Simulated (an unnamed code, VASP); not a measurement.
# Te2Mo: VASP beside the unnamed code

INCAR

```
PREC = Accurate
ENCUT = 520
EDIFF = 1E-7
ISMEAR = 0
SIGMA = 0.01
LREAL = False
LASPH = True
NELM = 60
ALGO = Normal
ISIF = 2
LWAVE = False
LCHARG = False
GGA = PE
NBANDS = 35
```

Contents of KPOINTS:

```
regular mesh
0
Gamma
  12 12 2
```

File POSCAR:

```
Te2Mo
1.0
    3.5421276519      0.0000000000      0.0000000000
   -1.7710638259      3.0675725300      0.0000000000
    0.0000000000      0.0000000000     14.1766429290
Te Mo
4 2
Direct
    0.3333333333      0.6666666667      0.6234149328
    0.6666666667      0.3333333333      0.1234149328
    0.3333333333      0.6666666667      0.8765850672
    0.6666666667      0.3333333333      0.3765850672
    0.3333333333      0.6666666667      0.2500000000
    0.6666666667      0.3333333333      0.7500000000
```

Input for the unnamed code:

```yaml
crystal:
  lattice:
    - [3.5421276519, 0.0, 0.0]
    - [-1.7710638259, 3.06757253, 0.0]
    - [0.0, 0.0, 14.176642929]
  atoms:
    - { symbol: Te, position: [0.3333333333, 0.6666666667, 0.6234149328] }
    - { symbol: Te, position: [0.6666666667, 0.3333333333, 0.1234149328] }
    - { symbol: Te, position: [0.3333333333, 0.6666666667, 0.8765850672] }
    - { symbol: Te, position: [0.6666666667, 0.3333333333, 0.3765850672] }
    - { symbol: Mo, position: [0.3333333333, 0.6666666667, 0.25] }
    - { symbol: Mo, position: [0.6666666667, 0.3333333333, 0.75] }
kpoints:
  mp_grid: { grid: [12, 12, 2] }
  band_path:
    path:
      - [0.0, 0.0, 0.0]
      - [0.5, 0.0, 0.0]
      - [0.3333333333, 0.3333333333, 0.0]
      - [0.0, 0.0, 0.5]
      - [0.5, 0.0, 0.5]
      - [0.3333333333, 0.3333333333, 0.5]
      - [0.195312, 0.197917, 0.0]
    npoints: 1
hamiltonian:
  xc: pbe
scf:
  occupations: { method: fixed }
  n_extra_bands: 5
output:
  forces: true
  stress: true
  eigenvalues: true
```

Alike in both runs: task single point; functional PBE; k mesh 12 × 12 × 2; no spin polarisation.

|  | VASP | unnamed code |
| --- | --- | --- |
| version | VASP 6.6.1 | unnamed code |
| potentials or method | VASP PAW PBE potentials, release 64 (Te, Mo_sv) | plane waves, PAW |
| plane-wave cutoff (eV) | 520 | 420 |
| occupations | gaussian, width 0.01 eV | fixed |
| valence electrons in the cell | 52 | 92 |

|  | VASP | unnamed code | unnamed code less VASP |
| --- | --- | --- | --- |
| gap on the k mesh at the Fermi level (eV) | 0.82 | 0.82 | +0.005 |
| pressure (GPa) | 1.9 | 1.9 | +0.02 |
| traceless stress, the component that is largest in VASP (GPa) | 0.88 | 0.83 | -0.057 |
| rms of the force components (eV/Å) | 0.100 | 0.094 | -0.0069 |

Atom by atom the forces differ by 0.007 eV/Å (rms over components). VASP's potentials hold 52 valence electrons a cell and the unnamed code's 92, so a difference there can come from the potentials and not from the codes.

Neither program's run includes spin-orbit coupling.

Time and hardware:

|  | VASP | unnamed code |
| --- | --- | --- |
| wall time | not given | 11 s |
| run on | 1 core | 2 threads |
| processor | Intel Xeon 6975P-C (Granite Rapids) | Arm Neoverse V1 |
| launch command | `mpirun -np 1 vasp_std > vasp.out` | `dft run input.yaml --threads 2 --pin off --max-ram 3686MiB --backend cpu --events-out ev --progress --plain --runs-dir out` |

Each time is that of a single run on a host shared with other jobs, which can slow it. A run may also have computed things that aren't shown. The unnamed code was a development build.
